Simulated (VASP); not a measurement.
# Zr2TiC3 (P-3m1) in VASP: a series of runs

Zr2TiC3 is run at these levels: PBE; tasks: single point, relaxation of cell and atoms.

All numbers are computed with VASP 6.6.1; they aren't measurements. Logs are shortened: lines on timing, memory, paths and dates and some standing lists are left out, and cuts for length are marked.

**1. The cell of the first run**

Symmetry: P-3m1, No. 164, trigonal system. The conventional cell has a = 3.258 Å, b = 3.258 Å, c = 7.913 Å, α = 90.00°, β = 90.00°, γ = 120.00°. Zr (site symmetry 3m) has 6 C at 2.33 Å and 3 Ti at 3.19 Å and 9 Zr at 3.26 to 3.33 Å within 3.4 Å. Within 3.0 Å of Ti (site symmetry -3m) lie 6 C at 2.24 Å. Within 3.1 Å of C (site symmetry 3m) lie 3 Ti at 2.24 Å and 3 Zr at 2.33 Å and 3 C at 3.06 Å. Within 3.1 Å of C (site symmetry -3m) lie 6 Zr at 2.33 Å.

**2. Single point, PBE**

INCAR

```
PREC = Accurate ; ENCUT = 520
EDIFF = 1E-6 ; ISMEAR = 0
SIGMA = 0.1 ; LREAL = F
LASPH = T ; NELM = 60
ALGO = Normal ; ISIF = 2
LWAVE = F ; LCHARG = T
GGA = PE ; LELF = T
LVHAR = T ; NBANDS = 33
```

KPOINTS

```
regular mesh
0
Gamma
  6 6 2
```

POSCAR

```
Zr2TiC3
1.0
    3.2577584204      0.0000000027      0.0000000000
   -1.6288792126      2.8213015501      0.0000000000
    0.0000000000      0.0000000000      7.9133165241
Zr Ti C
2 1 3
Direct
    0.6666666667      0.3333333333      0.1736299821
    0.3333333333      0.6666666667      0.8263700179
    0.0000000000      0.0000000000      0.5000000000
    0.6666666667      0.3333333333      0.6528752697
    0.0000000000      0.0000000000      0.0000000000
    0.3333333333      0.6666666667      0.3471247303
```

Potentials or basis: VASP PAW PBE potentials, release 64 (Zr_sv, Ti_sv, C).

Run with:

```console
cat potpaw_PBE.64/Zr_sv/POTCAR potpaw_PBE.64/Ti_sv/POTCAR potpaw_PBE.64/C/POTCAR > POTCAR
mpirun -np 1 vasp_std > vasp.out
```

OUTCAR:

```text
PREC = Accurate
   ENCUT = 520
   EDIFF = 1E-6
   ISMEAR = 0
   LREAL = F
   LASPH = T
   NELM = 60
   ISIF = 2
   GGA = PE

 ion  position               nearest neighbor table
   1  0.667  0.333  0.174-   6 2.33   6 2.33   6 2.33   5 2.33   5 2.33   5 2.33   3 3.19   3 3.19
                             3 3.19   2 3.33   2 3.33   2 3.33
   2  0.333  0.667  0.826-   4 2.33   4 2.33   4 2.33   5 2.33   5 2.33   5 2.33   3 3.19   3 3.19
                             3 3.19   1 3.33   1 3.33   1 3.33
   3  0.000  0.000  0.500-   4 2.24   6 2.24   4 2.24   6 2.24   4 2.24   6 2.24   1 3.19   2 3.19
                             2 3.19   1 3.19   1 3.19   2 3.19
   4  0.667  0.333  0.653-   3 2.24   3 2.24   3 2.24   2 2.33   2 2.33   2 2.33
   5  0.000  0.000  0.000-   1 2.33   2 2.33   1 2.33   2 2.33   1 2.33   2 2.33
   6  0.333  0.667  0.347-   3 2.24   3 2.24   3 2.24   1 2.33   1 2.33   1 2.33

  LATTYP: Found a hexagonal cell.
 ALAT       =     3.2577584204
 C/A-ratio  =     2.4290679366

  Lattice vectors:

 A1 = (   3.2577584204,   0.0000000027,   0.0000000000)
 A2 = (  -1.6288792126,   2.8213015501,   0.0000000000)
 A3 = (   0.0000000000,   0.0000000000,   7.9133165241)

Analysis of symmetry for initial positions (statically):
=====================================================================
 Subroutine PRICEL returns:
 Original cell was already a primitive cell.

 Routine SETGRP: Setting up the symmetry group for a
 hexagonal supercell.

 Subroutine GETGRP returns: Found 12 space group operations
 (whereof 12 operations were pure point group operations)
 out of a pool of 24 trial point group operations.

The static configuration has the point symmetry D_3d.

Analysis of symmetry for dynamics (positions and initial velocities):
=====================================================================
 Subroutine PRICEL returns:
 Original cell was already a primitive cell.

 Routine SETGRP: Setting up the symmetry group for a
 hexagonal supercell.

 Subroutine GETGRP returns: Found 12 space group operations
 (whereof 12 operations were pure point group operations)
 out of a pool of 24 trial point group operations.

The dynamic configuration has the point symmetry D_3d.

 Subroutine INISYM returns: Found 12 space group operations
 (whereof 12 operations are pure point group operations),
 and found     1 'primitive' translations

----------------------------------------------------------------------------------------

                                     Primitive cell
[... 91 lines left out ...]
   NSW    =      0    number of steps for IOM
   IBRION =     -1    ionic relax: 0-MD 1-quasi-New 2-CG
   NFREE  =      0    steps in history (QN), initial steepest desc. (CG)
   ISIF   =      2    stress and relaxation
   ISYM   =      2    0-nonsym 1-usesym 2-fastsym
   POTIM  = 0.5000    time-step for ionic-motion
   TEBEG  =    0.0;   TEEND  =   0.0 temperature during run
   PSTRESS=    0.0 pullay stress
   NELECT =      48.0000    total number of electrons
   NUPDOWN=      -1.0000    fix difference up-down
   EMIN   =  10.00;   EMAX   =-10.00  energy-range for DOS
   EFERMI =   0.00;   METHOD = LEGACY
   ISMEAR =     0;   SIGMA  =   0.10  broadening in eV -4-tet -1-fermi 0-gaus
   EFERMI_NEDOS =   21; number of points for ismear=-14 and -15
   IALGO  =     38    algorithm
   IMIX   =      4    mixing-type and parameters
     AMIX     =   0.40;   BMIX     =  1.00
     AMIX_MAG =   1.60;   BMIX_MAG =  1.00
  volume/ion in A,a.u.               =      12.12        81.80
  Fermi-wavevector in a.u.,A,eV,Ry     =   1.425322  2.693468 27.640811  2.031542
  Thomas-Fermi vector in A             =   2.545718
   LORBIT       =      0    0 simple, 1 ext, 2 COOP (PROOUT), +10 PAW based schemes
   GGA     = PE    functional components
   LHFCALC =     F    Hartree Fock is set to
   AEXX    =    0.0000 exact exchange contribution
   IVDW    =     0    specifies the selected vdW correction
   LEPSILON=     F    determine dielectric tensor
   LRPA    =     F    only Hartree local field effects (RPA)
 non-spin polarized calculation
 Gauss-broadening in eV      SIGMA  =   0.10
  energy-cutoff  :      520.00
  volume of cell :       72.73
 maximum number of plane-waves:      1986
   NGX = 13   NGY = 13   NGZ = 29

 number of electron      47.9999990 magnetization

 Free energy of the ion-electron system (eV)
  ---------------------------------------------------
  ext. energy  EPLUGINS =         0.00000000
  ---------------------------------------------------
  free energy    TOTEN  =       -57.32948528 eV

  energy without entropy =      -57.32142432  energy(sigma->0) =      -57.32545480

 E-fermi :   9.4535     XC(G=0): -12.2623

 val. band max:        9.4358330043   @ k =   0.3333  -0.0000   0.5000
 cond. band min:       9.5289577412   @ k =   0.5000   0.0000   0.0000
 fundamental gap:      0.0931247369
 Fermi energy:         9.4534848703

 k-point     1 :       0.0000    0.0000    0.0000
  band No.  band energies     occupation
      1     -47.3042      2.00000
      2     -38.5327      2.00000
      3     -38.4823      2.00000
      4     -23.5697      2.00000
      5     -23.4467      2.00000
      6     -23.4467      2.00000
[... 493 lines left out ...]
     32      14.0369      0.00000
     33      14.5406      0.00000

------------------------ aborting loop because EDIFF is reached ----------------------------------------

  FORCE on cell =-STRESS in cart. coord.  units (eV):
  Direction    XX          YY          ZZ          XY          YZ          ZX
  --------------------------------------------------------------------------------------
  -------------------------------------------------------------------------------------
  Total       -0.0588641     -0.0588641      0.0264439      0.0000000      0.0000000     -0.0000000
  in kB       -1.2966848     -1.2966848      0.5825169      0.0000000      0.0000000     -0.0000000
  external PRESSURE =      -0.6702842 kB  Pullay stress =       0.0000000 kB

 VOLUME and BASIS-vectors are now :
 -----------------------------------------------------------------------------
  energy-cutoff  :      520.00
  volume of cell :       72.73
      direct lattice vectors                 reciprocal lattice vectors
     3.257758420  0.000000003  0.000000000     0.306959532  0.177223169  0.000000000
    -1.628879213  2.821301550  0.000000000    -0.000000000  0.354446337  0.000000000
     0.000000000  0.000000000  7.913316524     0.000000000  0.000000000  0.126369266

 POSITION                                       TOTAL-FORCE (eV/Angst)
 -----------------------------------------------------------------------------------
      1.62888      0.94043      1.37399        -0.000000      0.000000     -0.007686
     -0.00000      1.88087      6.53933        -0.000000     -0.000000      0.007686
      0.00000      0.00000      3.95666         0.000000     -0.000000      0.000000
      1.62888      0.94043      5.16641        -0.000000     -0.000000      0.013955
      0.00000      0.00000      0.00000         0.000000     -0.000000      0.000000
     -0.00000      1.88087      2.74691         0.000000      0.000000     -0.013955
 -----------------------------------------------------------------------------------
    total drift:                                0.000000     -0.000000      0.000000

  FREE ENERGIE OF THE ION-ELECTRON SYSTEM (eV)
  ---------------------------------------------------
  free  energy   TOTEN  =       -57.3294852784 eV

  energy  without entropy=      -57.3214243225  energy(sigma->0) =      -57.32545480
```

stdout:

```text
POSCAR found type information on POSCAR ZrTiC
 POSCAR found :  3 types and       6 ions
 scaLAPACK will be used
 LDA part: xc-table for (Slater+PW92), standard interpolation
 POSCAR, INCAR and KPOINTS ok, starting setup
 FFT: planning ... GRIDC
 FFT: planning ... GRID_SOFT
 FFT: planning ... GRID
 WAVECAR not read
 entering main loop
```

Run time: 37 s. Hardware: 1 thread of Intel Xeon Platinum 8375C at 2.90GHz (Ice Lake), shared host; peak memory 0.19 GiB.

Results:

```yaml
Free_energy: -57.3295 eV
Pressure: -0.1 GPa
Largest_force: 0.014 eV/Å
Band_gap_on_the_k_mesh: zero (bands 24 and 25 overlap by 0.99 eV)
```

Forces in eV/Å, atoms in the order of the input:
```
Zr   0.000  0.000 -0.008
Zr   0.000  0.000  0.008
Ti   0.000  0.000  0.000
C    0.000  0.000  0.014
C    0.000  0.000  0.000
C    0.000  0.000 -0.014
```

Stress tensor (GPa, compression positive):
```
-0.13  0.00  0.00
 0.00 -0.13  0.00
 0.00  0.00  0.06
```

Caveat: the k points lie up to 0.40 Å⁻¹ apart, too coarse for converged energies and pressures of a metal.

**3. Single point, PBE**

This run uses another cell than the first one, of 14.42 Å³/atom.

INCAR

```
SYSTEM = Zr2TiC3
PREC = Accurate ; ENCUT = 520
EDIFF = 1E-6 ; ISMEAR = 0
SIGMA = 0.1 ; LREAL = .False.
LASPH = .True. ; NELM = 60
ALGO = Normal ; ISIF = 2
LWAVE = .False. ; LCHARG = .False.
GGA = PE ; NBANDS = 33
```

KPOINTS

```
Automatic mesh
0
Gamma
  6 6 2
  0 0 0
```

POSCAR

```
Zr2TiC3
1.0
    3.4424098100      0.0000000000      0.0000000000
   -1.7212049100      2.9812143500      0.0000000000
    0.0000000000      0.0000000000      8.4321475300
Zr Ti C
2 1 3
Direct
    0.6666666700      0.3333333300      0.1666666700
    0.3333333300      0.6666666700      0.8333333300
    0.0000000000      0.0000000000      0.5000000000
    0.6666666700      0.3333333300      0.6666666700
    0.0000000000      0.0000000000      0.0000000000
    0.3333333300      0.6666666700      0.3333333300
```

Potentials or basis: VASP PAW PBE potentials, release 64 (Zr_sv, Ti_sv, C).

Run with:

```console
cat potpaw_PBE.64/Zr_sv/POTCAR potpaw_PBE.64/Ti_sv/POTCAR potpaw_PBE.64/C/POTCAR > POTCAR
mpirun -np 1 vasp_std > vasp.out
```

OUTCAR:

```text
SYSTEM = Zr2TiC3
   PREC = Accurate
   ENCUT = 520
   EDIFF = 1E-6
   ISMEAR = 0
   LREAL = .False.
   LASPH = .True.
   NELM = 60
   ISIF = 2
   GGA = PE

 ion  position               nearest neighbor table
   1  0.667  0.333  0.167-   6 2.43   6 2.43   5 2.43   6 2.43   5 2.43   5 2.43   2 3.44   2 3.44
                             2 3.44
   2  0.333  0.667  0.833-   4 2.43   4 2.43   5 2.43   4 2.43   5 2.43   5 2.43   1 3.44   1 3.44
                             1 3.44
   3  0.000  0.000  0.500-   4 2.43   6 2.43   4 2.43   6 2.43   4 2.43   6 2.43
   4  0.667  0.333  0.667-   2 2.43   2 2.43   3 2.43   2 2.43   3 2.43   3 2.43
   5  0.000  0.000  0.000-   1 2.43   2 2.43   1 2.43   2 2.43   1 2.43   2 2.43
   6  0.333  0.667  0.333-   1 2.43   1 2.43   3 2.43   1 2.43   3 2.43   3 2.43

  LATTYP: Found a hexagonal cell.
 ALAT       =     3.4424098100
 C/A-ratio  =     2.4494897457

  Lattice vectors:

 A1 = (   3.4424098100,   0.0000000000,   0.0000000000)
 A2 = (  -1.7212049100,   2.9812143500,   0.0000000000)
 A3 = (   0.0000000000,   0.0000000000,   8.4321475300)

Analysis of symmetry for initial positions (statically):
=====================================================================
 Subroutine PRICEL returns:
 Original cell was already a primitive cell.

 Routine SETGRP: Setting up the symmetry group for a
 hexagonal supercell.

 Subroutine GETGRP returns: Found 12 space group operations
 (whereof 12 operations were pure point group operations)
 out of a pool of 24 trial point group operations.

The static configuration has the point symmetry D_3d.

Analysis of symmetry for dynamics (positions and initial velocities):
=====================================================================
 Subroutine PRICEL returns:
 Original cell was already a primitive cell.

 Routine SETGRP: Setting up the symmetry group for a
 hexagonal supercell.

 Subroutine GETGRP returns: Found 12 space group operations
 (whereof 12 operations were pure point group operations)
 out of a pool of 24 trial point group operations.

The dynamic configuration has the point symmetry D_3d.

 Subroutine INISYM returns: Found 12 space group operations
 (whereof 12 operations are pure point group operations),
 and found     1 'primitive' translations

----------------------------------------------------------------------------------------

                                     Primitive cell

  volume of cell :      86.5354

  direct lattice vectors                    reciprocal lattice vectors
     3.442409810  0.000000000  0.000000000     0.290494176  0.167716891  0.000000000
    -1.721204910  2.981214350  0.000000000     0.000000000  0.335433781  0.000000000
     0.000000000  0.000000000  8.432147530     0.000000000  0.000000000  0.118593750

  length of vectors
     3.442409810  3.442409816  8.432147530     0.335433781  0.335433781  0.118593750

  position of ions in fractional coordinates (direct lattice)
     0.666666670  0.333333330  0.166666670
     0.333333330  0.666666670  0.833333330
     0.000000000  0.000000000  0.500000000
     0.666666670  0.333333330  0.666666670
     0.000000000  0.000000000  0.000000000
     0.333333330  0.666666670  0.333333330

  ion indices of the primitive-cell ions
   primitive index   ion index
                 1           1
                 2           2
                 3           3
                 4           4
                 5           5
[... 39 lines left out ...]
  0.333333 -0.000000  0.500000      6.000000
  0.500000 -0.000000  0.500000      3.000000
  0.166667  0.166667  0.500000      6.000000
  0.333333  0.166667  0.500000     12.000000
  0.333333  0.333333  0.500000      2.000000
   k-points           NKPTS =     14   k-points in BZ     NKDIM =     14   number of bands    NBANDS=     33
   number of dos      NEDOS =    301   number of ions     NIONS =      6
   total plane-waves  NPLWV =  50176
   dimension x,y,z NGX =    28 NGY =   28 NGZ =   64
   dimension x,y,z NGXF=    56 NGYF=   56 NGZF=  128
   ions per type =               2   1   3
   NGX,Y,Z   is equivalent  to a cutoff of  13.52, 13.52, 12.62 a.u.
   NGXF,Y,Z  is equivalent  to a cutoff of  27.04, 27.04, 25.24 a.u.
 SYSTEM =  Zr2TiC3
   PREC   = accura    normal or accurate (medium, high low for compatibility)
   ISTART =      0    job   : 0-new  1-cont  2-samecut
   ICHARG =      2    charge: 1-file 2-atom 10-const
   ISPIN  =      1    spin polarized calculation?
   LNONCOLLINEAR =      F non collinear calculations
   LSORBIT =      F    spin-orbit coupling
   LASPH  =      T    aspherical Exc in radial PAW
   ENCUT  =  520.0 eV  38.22 Ry    6.18 a.u.   6.40  6.40 15.68*2*pi/ulx,y,z
   NELM   =     60;   NELMIN=  2; NELMDL= -5     # of ELM steps
   EDIFF  = 0.1E-05   stopping-criterion for ELM
   LREAL  =      F    real-space projection
   EDIFFG = 0.1E-04   stopping-criterion for IOM
   NSW    =      0    number of steps for IOM
   IBRION =     -1    ionic relax: 0-MD 1-quasi-New 2-CG
   NFREE  =      0    steps in history (QN), initial steepest desc. (CG)
   ISIF   =      2    stress and relaxation
   ISYM   =      2    0-nonsym 1-usesym 2-fastsym
   POTIM  = 0.5000    time-step for ionic-motion
   TEBEG  =    0.0;   TEEND  =   0.0 temperature during run
   PSTRESS=    0.0 pullay stress
   NELECT =      48.0000    total number of electrons
   NUPDOWN=      -1.0000    fix difference up-down
   EMIN   =  10.00;   EMAX   =-10.00  energy-range for DOS
   EFERMI =   0.00;   METHOD = LEGACY
   ISMEAR =     0;   SIGMA  =   0.10  broadening in eV -4-tet -1-fermi 0-gaus
   EFERMI_NEDOS =   21; number of points for ismear=-14 and -15
   IALGO  =     38    algorithm
   IMIX   =      4    mixing-type and parameters
     AMIX     =   0.40;   BMIX     =  1.00
     AMIX_MAG =   1.60;   BMIX_MAG =  1.00
  volume/ion in A,a.u.               =      14.42        97.33
  Fermi-wavevector in a.u.,A,eV,Ry     =   1.345108  2.541886 24.617243  1.809316
  Thomas-Fermi vector in A             =   2.473048
   LORBIT       =      0    0 simple, 1 ext, 2 COOP (PROOUT), +10 PAW based schemes
   GGA     = PE    functional components
   LHFCALC =     F    Hartree Fock is set to
   AEXX    =    0.0000 exact exchange contribution
   IVDW    =     0    specifies the selected vdW correction
   LEPSILON=     F    determine dielectric tensor
   LRPA    =     F    only Hartree local field effects (RPA)
 non-spin polarized calculation
 Gauss-broadening in eV      SIGMA  =   0.10
  energy-cutoff  :      520.00
  volume of cell :       86.54
 maximum number of plane-waves:      2357
 NGX is ok and might be reduce to    28
   NGX = 13   NGY = 13   NGZ = 31

 number of electron      47.9999999 magnetization

 Free energy of the ion-electron system (eV)
  ---------------------------------------------------
  ext. energy  EPLUGINS =         0.00000000
  ---------------------------------------------------
  free energy    TOTEN  =       -55.86064159 eV

  energy without entropy =      -55.85133345  energy(sigma->0) =      -55.85598752

 E-fermi :   7.4962     XC(G=0): -11.4095

 val. band max:        7.4789287094   @ k =   0.5000  -0.0000   0.0000
 cond. band min:       7.4982103073   @ k =   0.5000  -0.0000   0.0000
 fundamental gap:      0.0192815979
 Fermi energy:         7.4962442576

 k-point     1 :       0.0000    0.0000    0.0000
  band No.  band energies     occupation
      1     -49.8616      2.00000
      2     -41.0084      2.00000
      3     -40.9776      2.00000
      4     -26.0442      2.00000
      5     -25.9984      2.00000
      6     -25.9984      2.00000
[... 493 lines left out ...]
     32      11.0651      0.00000
     33      11.9276      0.00000

------------------------ aborting loop because EDIFF is reached ----------------------------------------

  FORCE on cell =-STRESS in cart. coord.  units (eV):
  Direction    XX          YY          ZZ          XY          YZ          ZX
  --------------------------------------------------------------------------------------
  -------------------------------------------------------------------------------------
  Total      -14.0453075    -14.0453075    -15.0352394      0.0000000      0.0000000      0.0000000
  in kB     -260.0446147   -260.0446155   -278.3729046      0.0000004      0.0000000      0.0000000
  external PRESSURE =    -266.1540449 kB  Pullay stress =       0.0000000 kB

 VOLUME and BASIS-vectors are now :
 -----------------------------------------------------------------------------
  energy-cutoff  :      520.00
  volume of cell :       86.54
      direct lattice vectors                 reciprocal lattice vectors
     3.442409810  0.000000000  0.000000000     0.290494176  0.167716891  0.000000000
    -1.721204910  2.981214350  0.000000000     0.000000000  0.335433781  0.000000000
     0.000000000  0.000000000  8.432147530     0.000000000  0.000000000  0.118593750

 POSITION                                       TOTAL-FORCE (eV/Angst)
 -----------------------------------------------------------------------------------
      1.72120      0.99374      1.40536        -0.000000      0.000000      0.609002
     -0.00000      1.98748      7.02679         0.000000      0.000000     -0.609002
      0.00000      0.00000      4.21607         0.000000      0.000000     -0.000000
      1.72120      0.99374      5.62143         0.000000     -0.000000     -0.720101
      0.00000      0.00000      0.00000         0.000000      0.000000     -0.000000
     -0.00000      1.98748      2.81072         0.000000      0.000000      0.720101
 -----------------------------------------------------------------------------------
    total drift:                                0.000000     -0.000000      0.000000

  FREE ENERGIE OF THE ION-ELECTRON SYSTEM (eV)
  ---------------------------------------------------
  free  energy   TOTEN  =       -55.8606415917 eV

  energy  without entropy=      -55.8513334505  energy(sigma->0) =      -55.85598752
```

It took 68 s on 1 thread of Intel Xeon Platinum 8375C at 2.90GHz (Ice Lake), shared host; peak memory 0.22 GiB.

What came out:

* Free energy: -55.8606 eV
* Pressure: -26.6 GPa
* Largest force: 0.720 eV/Å
* Band gap on the k mesh: zero (bands 24 and 25 overlap by 0.82 eV)

Forces on the atoms (eV/Å):
```
Zr   0.000  0.000  0.609
Zr   0.000  0.000 -0.609
Ti   0.000  0.000  0.000
C    0.000  0.000 -0.720
C    0.000  0.000  0.000
C    0.000  0.000  0.720
```

Caveat: the k points lie up to 0.37 Å⁻¹ apart, too coarse for converged energies and pressures of a metal.

(Part 1 of 2 ends here.)

The gap in the log of VASP goes by the Fermi energy; the results here count the filled bands.